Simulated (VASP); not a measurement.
Write the native input for VASP 6.6.1 that does the following.

```
Task                   : single point
Functional             : PBE
Potentials or basis    : VASP PAW PBE potentials, release 64 (Cd_sv_GW, S)
Cutoff                 : 630 eV
k mesh                 : 6 × 6 × 4
Occupations            : gaussian, width 0.02 eV
Spin                   : no spin polarisation
Dipole correction      : no
Further INCAR settings : ALGO = Normal; EDIFF = 1e-06; NBANDS = 48
```

The structure of CdS3 lies in POSCAR:

```
CdS3
1.0
    6.9356152869      0.0000000000      0.0000000000
   -3.4678076435      6.0064190293      0.0000000000
    0.0000000000      0.0000000000      6.7300665080
Cd S
2 6
Direct
    0.3333333333      0.6666666667      0.7500000000
    0.6666666667      0.3333333333      0.2500000000
    0.2325583181      0.4651166361      0.2500000000
    0.5348833639      0.7674416819      0.2500000000
    0.2325583181      0.7674416819      0.2500000000
    0.7674416819      0.5348833639      0.7500000000
    0.4651166361      0.2325583181      0.7500000000
    0.7674416819      0.2325583181      0.7500000000
```

The cell was generated, and may not be a known phase.

These files were run (other wordings do the same):

INCAR

```
ALGO = Normal
EDIFF = 1E-6
ENCUT = 630
GGA = PE
GGA_COMPAT = False
ISIF = 2
ISMEAR = 0
LASPH = True
LCHARG = True
LELF = True
LREAL = False
LVHAR = True
LWAVE = False
NBANDS = 48
NELM = 120
PREC = Accurate
SIGMA = 0.02
```

KPOINTS

```
k-points
0
Gamma
  6 6 4
```

Potentials or basis: VASP PAW PBE potentials, release 64 (Cd_sv_GW, S).

Command:

```sh
$ cat potpaw_PBE.64/Cd_sv_GW/POTCAR potpaw_PBE.64/S/POTCAR > POTCAR
$ mpirun -np 1 vasp_std > vasp.out
```

It gave:

* Pressure: -0.3 GPa
* Largest force: 0.212 eV/Å
* Band gap on the k mesh: 0.95 eV (least direct gap 1.38 eV)

Wall time 6.8 min on 1 thread of Intel(R) Xeon(R) Platinum 8259CL CPU @ 2.50GHz (Skylake/Cascade Lake), with other jobs on the host, peak memory 0.67 GiB.
